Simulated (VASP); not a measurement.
**WSe2: single point with PBE+D3(BJ)**

WSe2:

```
W Se
1.0
     3.80903    0.00000    0.00000
    -1.90452    2.44681    0.00000
     0.00000    0.00000    6.84239
W Se
1 2
Direct
  0.00000 0.00000 0.00000
  0.33333 0.66667 0.24055
  0.33333 0.66667 0.75945
```

This cell differs from its parent crystal: strain +e along x and -e along y +0.1500, strain +e along z and -e/2 along x and y -0.0233.

```
Program             : VASP 6.6.1
Task                : single point
Functional          : PBE
Dispersion          : D3(BJ)
Potentials or basis : VASP PAW PBE potentials, release 64 (W_sv, Se)
Cutoff              : 520 eV
k mesh              : 9 × 9 × 4
Occupations         : gaussian, width 0.05 eV
Spin                : no spin polarisation
```

```json
{
 "Pressure": "9.4 GPa",
 "Largest force": "4.089 eV/Å",
 "Band gap on the k mesh": "0.48 eV (least direct gap 0.88 eV)",
 "Dispersion energy per atom": "-0.442 eV"
}
```

Forces on the atoms (eV/Å):
```
W    0.000 -4.089  0.000
Se   0.000  2.045  0.910
Se   0.000  2.045 -0.910
```

Stress tensor (GPa, compression positive):
```
-6.60  0.00  0.00
 0.00 26.37  0.00
 0.00  0.00  8.29
```

Levels at points of the mesh, in eV from the valence-band top:
```csv
k point,band 9,band 10,band 11,band 12,band 13,band 14,band 15,band 16,band 17,band 18
"(0.00, 0.00, 0.00)",-2.60,-2.25,-1.81,-1.11,-0.53,1.37,1.73,3.09,3.30,3.93
"(0.00, 0.00, 0.50)",-4.04,-1.85,-1.80,-1.58,0.00,1.27,1.90,3.07,3.44,4.60
```

Wall time 79 s on 1 thread of AMD EPYC 7R13 Processor (Zen 3), on a shared host, peak memory 0.22 GiB.

Caveat: the cell differs from its parent crystal (strain +e along x and -e along y +0.1500, strain +e along z and -e/2 along x and y -0.0233); the stress differs along the axes, from -7 to 26 GPa; spin-orbit coupling is left out, which moves the levels of the heavy elements; forces of over 1 eV/Å act on the atoms, so gaps and moduli don't describe the material at rest. A k mesh can miss the band edges.
